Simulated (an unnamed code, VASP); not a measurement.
# One calculation of CoSi2, two programs

The input INCAR:

```
SYSTEM = CoSi2
PREC = Accurate
ENCUT = 520
EDIFF = 1E-6
ISMEAR = 1
SIGMA = 0.1
LREAL = .False.
LASPH = .True.
NELM = 120
ALGO = Normal
ISIF = 2
LWAVE = .False.
LCHARG = .False.
LDIPOL = .True.
IDIPOL = 3
DIPOL = 0.5 0.5 0.671
GGA = PE
NBANDS = 26
GGA_COMPAT = .False.
NELMDL = -8
```

File KPOINTS:

```
Automatic mesh
0
Gamma
  12 12 1
  0 0 0
```

The input POSCAR:

```
CoSi2
1.0
    3.6174699773      0.0000000000      0.0000000000
   -1.8087349886      3.1328208978      0.0000000000
    0.0000000000      0.0000000000     25.7640115577
Si Co
4 2
Direct
    0.3333333333      0.6666666667      0.5755239443
    0.6666666667      0.3333333333      0.6428858838
    1.0000000000      0.0000000000      0.6993506820
    0.3333333333      0.6666666667      0.7642823921
    1.0000000000      0.0000000000      0.6085323040
    0.6666666667      0.3333333333      0.7342609654
```

Input for the unnamed code:

```yaml
crystal:
  lattice:
    - [3.6174699773, 0.0, 0.0]
    - [-1.8087349886, 3.1328208978, 0.0]
    - [0.0, 0.0, 25.7640115577]
  atoms:
    - { symbol: Si, position: [0.3333333333, 0.6666666667, 0.5755239443] }
    - { symbol: Co, position: [1.0, 0.0, 0.608532304] }
    - { symbol: Si, position: [0.6666666667, 0.3333333333, 0.6428858838] }
    - { symbol: Si, position: [1.0, 0.0, 0.699350682] }
    - { symbol: Co, position: [0.6666666667, 0.3333333333, 0.7342609654] }
    - { symbol: Si, position: [0.3333333333, 0.6666666667, 0.7642823921] }
basis:
  ecutwfc: 420
kpoints:
  mp_grid: { grid: [12, 12, 1] }
hamiltonian:
  xc: pbe
  pseudopotentials: { kind: paw, paw: { folder: soft_1 } }
scf:
  occupations: { method: methfessel_paxton, width: 0.1 }
  n_extra_bands: 10
  max_iter: 160
output:
  forces: true
  eigenvalues: true
  write_density: true
  write_potential: true
  elf: true
  volumetric_format: npy
efield:
  axis: 3
  dipole_correction: true
```

Alike in both runs: task single point; functional PBE; k mesh 12 × 12 × 1; occupations methfessel-paxton of order 1, width 0.1 eV; no spin polarisation.

|  | VASP | unnamed code |
| --- | --- | --- |
| version | VASP 6.6.1 | unnamed code |
| potentials or method | VASP PAW PBE potentials, release 64 (Si, Co), cutoff 520 eV | scalar-relativistic, plane waves, PAW |
| valence electrons in the cell | 34 | 50 |

```tsv
	VASP	unnamed code	unnamed code less VASP
gap on the k mesh at the Fermi level (eV)	none	none	-
rms of the force components (eV/Å)	0.222	0.221	-0.0006
```

A gap of «none» marks a metal or a gap that the smearing closes. VASP's potentials hold 34 valence electrons a cell and the unnamed code's 50, so a difference there can come from the potentials and not from the codes. The unnamed code's warnings: xc potential rough in thin density.

Run times:

|  | unnamed code | VASP |
| --- | --- | --- |
| wall time | 4.2 s | not given |
| run on | 4 threads | 1 core |
| processor | Intel Xeon 6975P-C (Granite Rapids) | AMD EPYC 7R13 |
| launch command | `dft run input.yaml --threads 4 --pin off --max-ram 12288MiB --backend cpu --events-out ev --progress --plain --runs-dir out` | `mpirun -np 1 vasp_std > vasp.out` |

Each time is that of a single run on a shared host, so it is rough. A run may also have computed things that aren't shown. The unnamed code was a development build. These times show the scale of the cost.
